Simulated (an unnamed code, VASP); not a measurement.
**Bi2Te2O3: VASP beside the unnamed code**

```
Bi Te O
1.0
     5.70709    0.00000    0.00000
    -2.85354    4.94248    0.00000
     0.00000    0.00000    6.74950
Bi Te O
2 2 3
Direct
  0.00000 0.00000 0.28839
  0.00000 0.00000 0.71161
  0.33333 0.66667 0.00000
  0.66667 0.33333 0.00000
  0.50000 0.00000 0.50000
  0.00000 0.50000 0.50000
  0.50000 0.50000 0.50000
```

Alike in both runs: task relaxation of cell and atoms; functional PBE; k mesh 3 × 3 × 2; occupations gaussian, width 0.15 eV; no spin polarisation.

```csv
,VASP,unnamed code
version,VASP 6.6.1,unnamed code
potentials or method,"VASP PAW PBE potentials, release 64 (Bi_d, Te, O), cutoff 600 eV","scalar-relativistic, plane waves, PAW"
valence electrons in the cell,60,80
```

The unnamed code gave:

| Quantity | Value |
| --- | --- |
| relaxed volume (Å³/atom) | 22.41 |
| relaxed cell length with the largest relative difference (Å) | 7.769 |

Task: Which values does VASP return?

Result: Relaxed volume (Å³/atom): 22.32; relaxed cell length with the largest relative difference (Å): 7.741.

VASP's potentials hold 60 valence electrons a cell and the unnamed code's 80, so a difference there can come from the potentials and not from the codes.

The k mesh is coarse, so the values compare programs but aren't converged. Spin-orbit coupling is off throughout. Noted on VASP's run: the volume moved by over 15 %.

Run times:

- unnamed code: 18 s of wall time on 1 thread of an Intel Xeon 6975P-C (Granite Rapids), started by `dft run input.yaml --threads 1 --pin off --max-ram 2560MiB --backend cpu --events-out ev --progress --plain --runs-dir out`.

Each time is that of a single run on a host shared with other jobs, which can slow it. The unnamed code's time covers its whole relaxation, of 10 steps. The unnamed code was a development build. These times show the scale of the cost.
